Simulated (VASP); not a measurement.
# C in VASP: single point with LDA

Aim: the single point of C with LDA.

All numbers are computed with VASP 6.6.1; they aren't measurements. Logs are shortened: lines on timing, memory, paths and dates and some standing lists are left out, and cuts for length are marked.

## Step 1: The cell of the first run

The cell holds a sheet with vacuum, 2 atoms: a = 2.444 Å, b = 2.444 Å, c = 23.800 Å, α = 90.00°, β = 90.00°, γ = 120.00°.

## Step 2: Single point, LDA

The input, INCAR:

```
SYSTEM = C
ALGO = Normal ; DIPOL = 0.5 0.5 0.294
EDIFF = 1E-6 ; ENCUT = 520
GGA_COMPAT = .False. ; IDIPOL = 3
ISIF = 2 ; ISMEAR = 0
LASPH = .True. ; LCHARG = .True.
LDIPOL = .True. ; LELF = .True.
LREAL = .False. ; LVACPOTAV = .True.
LVHAR = .True. ; LWAVE = .False.
NBANDS = 11 ; NELM = 120
NELMDL = -8 ; PREC = Accurate
SIGMA = 0.03
```

The input, KPOINTS:

```
k-points
0
Gamma
  18 18 1
  0 0 0
```

The input, POSCAR:

```
C
1.0
    2.4444568813      0.0000000000      0.0000000000
   -1.2222284406      2.1169617576      0.0000000000
    0.0000000000      0.0000000000     23.8000000000
C
2
Direct
    0.3333333333      0.6666666667      0.2941176471
    0.6666666667      0.3333333333      0.2941176471
```

Potentials or basis: VASP PAW LDA potentials, release 64 (C).

Started as:

```
cat potpaw_LDA.64/C/POTCAR > POTCAR
mpirun -np 1 vasp_std > vasp.out
```

OUTCAR:

```text
SYSTEM = C
   EDIFF = 1E-6
   ENCUT = 520
   ISIF = 2
   ISMEAR = 0
   LASPH = .True.
   LREAL = .False.
   NELM = 120
   NELMDL = -8
   PREC = Accurate

 ion  position               nearest neighbor table
   1  0.333  0.667  0.294-   2 1.41   2 1.41   2 1.41
   2  0.667  0.333  0.294-   1 1.41   1 1.41   1 1.41

  LATTYP: Found a hexagonal cell.
 ALAT       =     2.4444568813
 C/A-ratio  =     9.7363140999

  Lattice vectors:

 A1 = (   2.4444568813,   0.0000000000,   0.0000000000)
 A2 = (  -1.2222284406,   2.1169617576,   0.0000000000)
 A3 = (   0.0000000000,   0.0000000000,  23.8000000000)

Analysis of symmetry for initial positions (statically):
=====================================================================
 Subroutine PRICEL returns:
 Original cell was already a primitive cell.

 Routine SETGRP: Setting up the symmetry group for a
 hexagonal supercell.

 Subroutine GETGRP returns: Found 24 space group operations
 (whereof 12 operations were pure point group operations)
 out of a pool of 24 trial point group operations.

The static configuration has the point symmetry C_6v.
 The point group associated with its full space group is D_6h.

Analysis of symmetry for dynamics (positions and initial velocities):
=====================================================================
 Subroutine PRICEL returns:
 Original cell was already a primitive cell.

 Routine SETGRP: Setting up the symmetry group for a
 hexagonal supercell.

 Subroutine GETGRP returns: Found 24 space group operations
 (whereof 12 operations were pure point group operations)
 out of a pool of 24 trial point group operations.

The dynamic configuration has the point symmetry C_6v.
 The point group associated with its full space group is D_6h.

 Subroutine INISYM returns: Found 24 space group operations
 (whereof 12 operations are pure point group operations),
 and found     1 'primitive' translations

----------------------------------------------------------------------------------------

                                     Primitive cell

  volume of cell :     123.1608

  direct lattice vectors                    reciprocal lattice vectors
     2.444456881  0.000000000  0.000000000     0.409088828  0.236187545  0.000000000
    -1.222228441  2.116961758  0.000000000     0.000000000  0.472375090  0.000000000
     0.000000000  0.000000000 23.800000000     0.000000000  0.000000000  0.042016807

  length of vectors
     2.444456881  2.444456881 23.800000000     0.472375090  0.472375090  0.042016807

  position of ions in fractional coordinates (direct lattice)
     0.333333333  0.666666667  0.294117647
     0.666666667  0.333333333  0.294117647

  ion indices of the primitive-cell ions
   primitive index   ion index
                 1           1
                 2           2

----------------------------------------------------------------------------------------

 KPOINTS: k-points

Automatic generation of k-mesh.
 Grid dimensions read from file:
 generate k-points for:   18   18    1

 Generating k-lattice:

  Cartesian coordinates                     Fractional coordinates (reciprocal lattice)
     0.022727157  0.013121530  0.000000000     0.055555556  0.000000000  0.000000000
     0.000000000  0.026243061  0.000000000     0.000000000  0.055555556  0.000000000
     0.000000000  0.000000000  0.042016807     0.000000000  0.000000000  1.000000000

  Length of vectors
     0.026243061  0.026243061  0.042016807

  Shift w.r.t. Gamma in fractional coordinates (k-lattice)
     0.000000000  0.000000000  0.000000000

 Subroutine IBZKPT returns following result:
 ===========================================

 Found     37 irreducible k-points:

 Following reciprocal coordinates:
            Coordinates               Weight
  0.000000  0.000000  0.000000      1.000000
  0.055556 -0.000000  0.000000      6.000000
  0.111111 -0.000000  0.000000      6.000000
  0.166667 -0.000000  0.000000      6.000000
  0.222222 -0.000000  0.000000      6.000000
  0.277778 -0.000000  0.000000      6.000000
[... 16 lines left out ...]
  0.333333  0.111111  0.000000     12.000000
  0.388889  0.111111  0.000000     12.000000
 [... further k-points ...]
   k-points           NKPTS =     37   k-points in BZ     NKDIM =     37   number of bands    NBANDS=     11
   number of dos      NEDOS =    301   number of ions     NIONS =      2
   total plane-waves  NPLWV =  58320
   dimension x,y,z NGX =    18 NGY =   18 NGZ =  180
   dimension x,y,z NGXF=    36 NGYF=   36 NGZF=  360
   ions per type =               2
   NGX,Y,Z   is equivalent  to a cutoff of  12.24, 12.24, 12.57 a.u.
   NGXF,Y,Z  is equivalent  to a cutoff of  24.48, 24.48, 25.15 a.u.
 SYSTEM =  C
   PREC   = accura    normal or accurate (medium, high low for compatibility)
   ISTART =      0    job   : 0-new  1-cont  2-samecut
   ICHARG =      2    charge: 1-file 2-atom 10-const
   ISPIN  =      1    spin polarized calculation?
   LNONCOLLINEAR =      F non collinear calculations
   LSORBIT =      F    spin-orbit coupling
   LASPH  =      T    aspherical Exc in radial PAW
   ENCUT  =  520.0 eV  38.22 Ry    6.18 a.u.   4.55  4.55 44.25*2*pi/ulx,y,z
   NELM   =    120;   NELMIN=  2; NELMDL= -8     # of ELM steps
   EDIFF  = 0.1E-05   stopping-criterion for ELM
   LREAL  =      F    real-space projection
   EDIFFG = 0.1E-04   stopping-criterion for IOM
   NSW    =      0    number of steps for IOM
   IBRION =     -1    ionic relax: 0-MD 1-quasi-New 2-CG
   NFREE  =      0    steps in history (QN), initial steepest desc. (CG)
   ISIF   =      2    stress and relaxation
   ISYM   =      2    0-nonsym 1-usesym 2-fastsym
   POTIM  = 0.5000    time-step for ionic-motion
   TEBEG  =    0.0;   TEEND  =   0.0 temperature during run
   PSTRESS=    0.0 pullay stress
   NELECT =       8.0000    total number of electrons
   NUPDOWN=      -1.0000    fix difference up-down
   EMIN   =  10.00;   EMAX   =-10.00  energy-range for DOS
   EFERMI =   0.00;   METHOD = LEGACY
   ISMEAR =     0;   SIGMA  =   0.03  broadening in eV -4-tet -1-fermi 0-gaus
   EFERMI_NEDOS =   21; number of points for ismear=-14 and -15
   IALGO  =     38    algorithm
   IMIX   =      4    mixing-type and parameters
     AMIX     =   0.40;   BMIX     =  1.00
     AMIX_MAG =   1.60;   BMIX_MAG =  1.00
  volume/ion in A,a.u.               =      61.58       415.56
  Fermi-wavevector in a.u.,A,eV,Ry     =   0.658083  1.243597  5.892320  0.433073
  Thomas-Fermi vector in A             =   1.729793
   LORBIT       =      0    0 simple, 1 ext, 2 COOP (PROOUT), +10 PAW based schemes
   GGA     = CA    functional components
   LHFCALC =     F    Hartree Fock is set to
   AEXX    =    0.0000 exact exchange contribution
   IVDW    =     0    specifies the selected vdW correction
   LEPSILON=     F    determine dielectric tensor
   LRPA    =     F    only Hartree local field effects (RPA)
 non-spin polarized calculation
 Gauss-broadening in eV      SIGMA  =   0.03
  energy-cutoff  :      520.00
  volume of cell :      123.16
 maximum number of plane-waves:      3366
   NGX =  9   NGY =  9   NGZ = 89

 dipolmoment           0.000000      0.000000     -0.000000 electrons x Angstroem

 number of electron       7.9999998 magnetization

 dipolmoment           0.000000      0.000000      0.000002 electrons x Angstroem

 Free energy of the ion-electron system (eV)
  ---------------------------------------------------
  ext. energy  EPLUGINS =         0.00000000
  ---------------------------------------------------
  free energy    TOTEN  =       -20.17430872 eV

  energy without entropy =      -20.17409976  energy(sigma->0) =      -20.17420424

 E-fermi :  -3.1727     XC(G=0):  -1.8796

 val. band max:       -3.1726935148   @ k =   0.3333   0.3333   0.0000
 cond. band min:      -3.1726935097   @ k =   0.3333   0.3333   0.0000
 fundamental gap:      0.0000000051
 Fermi energy:        -3.1726935122

 k-point     1 :       0.0000    0.0000    0.0000
  band No.  band energies     occupation
      1     -22.6815      2.00000
      2     -10.9908      2.00000
      3      -6.2006      2.00000
      4      -6.2006      2.00000
      5       0.1551      0.00000
      6       1.1015      0.00000
      7       1.3686      0.00000
      8       1.9442      0.00000
      9       2.2806      0.00000
     10       3.3769      0.00000
     11       3.8271      0.00000

 k-point     2 :       0.0556   -0.0000    0.0000
  band No.  band energies     occupation
      1     -22.6079      2.00000
      2     -10.9016      2.00000
      3      -6.4933      2.00000
      4      -6.3610      2.00000
      5       0.2550      0.00000
      6       1.2034      0.00000
      7       1.4721      0.00000
      8       2.0468      0.00000
      9       2.3832      0.00000
     10       3.4788      0.00000
     11       3.9284      0.00000

 k-point     3 :       0.1111   -0.0000    0.0000
  band No.  band energies     occupation
      1     -22.3874      2.00000
      2     -10.6349      2.00000
      3      -7.3001      2.00000
      4      -6.7867      2.00000
      5       0.5548      0.00000
      6       1.5088      0.00000
      7       1.7824      0.00000
      8       2.3547      0.00000
      9       2.6912      0.00000
     10       3.7845      0.00000
     11       4.2322      0.00000

 k-point     4 :       0.1667   -0.0000    0.0000
  band No.  band energies     occupation
      1     -22.0211      2.00000
      2     -10.1940      2.00000
      3      -8.4646      2.00000
      4      -7.3588      2.00000
      5       1.0544      0.00000
      6       2.0167      0.00000
      7       2.2996      0.00000
      8       2.8672      0.00000
      9       3.2044      0.00000
     10       4.2924      0.00000
     11       4.7336      0.00000

 k-point     5 :       0.2222   -0.0000    0.0000
  band No.  band energies     occupation
      1     -21.5108      2.00000
      2      -9.8339      2.00000
      3      -9.5851      2.00000
      4      -7.9660      2.00000
      5       1.7531      0.00000
      6       2.7224      0.00000
      7       3.0236      0.00000
      8       3.5810      0.00000
      9       3.9217      0.00000
     10       4.8947      0.00000
     11       5.1679      0.00000
[... 211 lines left out ...]
 k-point    21 :       0.2222    0.1111    0.0000
  band No.  band energies     occupation
      1     -20.6442      2.00000
      2     -11.2767      2.00000
      3      -9.3585      2.00000
      4      -8.5647      2.00000
      5       2.9505      0.00000
      6       3.0969      0.00000
      7       3.9507      0.00000
      8       4.2650      0.00000
      9       4.8134      0.00000
     10       5.1538      0.00000
     11       6.1557      0.00000

 k-point    22 :       0.2778    0.1111    0.0000
  band No.  band energies     occupation
      1     -19.8595      2.00000
      2     -12.6688      2.00000
      3      -9.8718      2.00000
      4      -7.6696      2.00000
      5       1.6239      0.00000
      6       4.0400      0.00000
      7       5.0441      0.00000
      8       5.4021      0.00000
      9       5.9335      0.00000
     10       6.0178      0.00000
     11       6.3082      0.00000

 k-point    23 :       0.3333    0.1111    0.0000
  band No.  band energies     occupation
      1     -18.9477      2.00000
      2     -14.0548      2.00000
      3     -10.2444      2.00000
      4      -6.6896      2.00000
      5       0.1818      0.00000
      6       5.3057      0.00000
      7       5.9119      0.00000
      8       6.3224      0.00000
      9       6.7485      0.00000
     10       7.2493      0.00000
     11       7.6242      0.00000

 k-point    24 :       0.3889    0.1111    0.0000
  band No.  band energies     occupation
      1     -17.9315      2.00000
      2     -15.3698      2.00000
      3     -10.4704      2.00000
      4      -5.7625      2.00000
      5      -1.0415      0.00000
      6       5.7814      0.00000
      7       6.8010      0.00000
      8       7.7335      0.00000
      9       8.2987      0.00000
     10       8.7402      0.00000
     11       9.1558      0.00000

 [... further k-points ...]

------------------------ aborting loop because EDIFF is reached ----------------------------------------

  FORCE on cell =-STRESS in cart. coord.  units (eV):
  Direction    XX          YY          ZZ          XY          YZ          ZX
  --------------------------------------------------------------------------------------
  -------------------------------------------------------------------------------------
  Total        0.1519605      0.1519605     -0.0140649      0.0000000     -0.0000000      0.0000000
  in kB        1.9768278      1.9768278     -0.1829679      0.0000000     -0.0000000      0.0000000
  external PRESSURE =       1.2568959 kB  Pullay stress =       0.0000000 kB

 VOLUME and BASIS-vectors are now :
 -----------------------------------------------------------------------------
  energy-cutoff  :      520.00
  volume of cell :      123.16
      direct lattice vectors                 reciprocal lattice vectors
     2.444456881  0.000000000  0.000000000     0.409088828  0.236187545  0.000000000
    -1.222228441  2.116961758  0.000000000     0.000000000  0.472375090  0.000000000
     0.000000000  0.000000000 23.800000000     0.000000000  0.000000000  0.042016807

 POSITION                                       TOTAL-FORCE (eV/Angst)
 -----------------------------------------------------------------------------------
     -0.00000      1.41131      7.00000         0.000000     -0.000000      0.000000
      1.22223      0.70565      7.00000        -0.000000      0.000000     -0.000000
 -----------------------------------------------------------------------------------
    total drift:                                0.000000      0.000000      0.000022

  FREE ENERGIE OF THE ION-ELECTRON SYSTEM (eV)
  ---------------------------------------------------
  free  energy   TOTEN  =       -20.1743087219 eV

  energy  without entropy=      -20.1740997628  energy(sigma->0) =      -20.17420424

 vacuum level on the upper side and lower side of the slab         1.305         1.305
```

Run time: 56 s. Hardware: 1 thread of Intel Xeon 8481C, shared host; peak memory 0.19 GiB.

What came out:

| Item | Value |
| --- | --- |
| Free energy | -20.1743 eV |
| Band gap on the k mesh | zero (filled and empty bands touch) |
